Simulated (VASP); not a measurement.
Runs of VASP 6.6.1 on CaO. The structure is cubic, space group Fm-3m (No. 225). Conventional cell: a = 4.795 Å, b = 4.795 Å, c = 4.795 Å, α = 90.00°, β = 90.00°, γ = 90.00°. Ca (site symmetry m-3m) has 6 O at 2.40 Å within 3.2 Å. O (site symmetry m-3m) has 6 Ca at 2.40 Å within 3.2 Å. 

```csv
level,k mesh,cutoff (eV),smearing,grid for exact exchange (PRECFOCK),share of exact exchange,screening parameter,gap on the mesh (eV),pressure (GPa)
r2SCAN,4 × 4 × 4,660,gaussian 0.01 eV,-,-,-,4.18,0.9
PBE-based screened hybrid with 35 % exact exchange,4 × 4 × 4,520,gaussian 0.01 eV,Normal,0.35,0.3 1/Å,(a),0.2
r2SCAN,6 × 6 × 6,660,methfessel-paxton 0.2 eV,-,-,-,4.19,0.9
r2SCAN,6 × 6 × 6,660,gaussian 0.001 eV,-,-,-,4.19,0.9
r2SCAN,6 × 6 × 6,660,gaussian 0.01 eV,-,-,-,4.19,0.9
```

Alike in all rows: task single point; potentials or basis VASP PAW PBE potentials, release 64 (Ca_sv, O); no spin polarisation; cell as given.

Q: Fill in the values left out.

A: (a) 5.63.

Caveats: some runs use coarse meshes; the PAW data sets were made with another functional, which shifts forces and pressure a little.

A k mesh can miss the band edges.

Time and hardware: 5 timed runs behind this (inputs of 2 atoms) needed 28 s to 6 min of wall time each (median 62 s), on one MPI rank of Intel Xeon (Emerald Rapids) or Intel Xeon 8481C. Launch command: `mpirun -np 1 vasp_std > vasp.out`. The hosts were shared, so the times are rough.
